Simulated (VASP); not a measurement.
A run of VASP 6.6.1 is set up as follows.

INCAR

```
SYSTEM = InAs
ALGO = Normal
EDIFF = 1E-6
ENCUT = 500
GGA = PE
GGA_COMPAT = .False.
ISIF = 2
ISMEAR = 0
LASPH = .True.
LCHARG = .True.
LELF = .True.
LREAL = .False.
LVHAR = .True.
LWAVE = .False.
NBANDS = 16
NELM = 120
PREC = Accurate
SIGMA = 0.15
```

File KPOINTS:

```
k-points
0
Gamma
  14 14 14
  0 0 0
```

POSCAR

```
InAs
1.0
    0.1134000000      3.0240000000      3.0240000000
    3.1374000000      0.0000000000      3.1374000000
    3.0240000000      3.0240000000      0.1134000000
In As
1 1
Direct
    0.0000000000      0.0000000000      0.0000000000
    0.7500000000      0.7500000000      0.7500000000
```

Potentials or basis: VASP PAW PBE potentials, release 64 (In_d, As).

Run with:

```console
$ cat potpaw_PBE.64/In_d/POTCAR potpaw_PBE.64/As/POTCAR > POTCAR
$ mpirun -np 1 vasp_std > vasp.out
```

(1) Predict the pressure.

(2) Predict the largest force.

Answers

(1) 4.5 GPa.

(2) 0.679 eV/Å.

Caveat: the cell differs from its parent crystal (strain +0.0750 x Voigt [0, 0, 0, 0, 1, 0]).

Timing: the PBE single point behind this (2 atoms in its input) took 3.9 min on one MPI rank of Intel Xeon 6975P-C. The host was shared with other jobs.
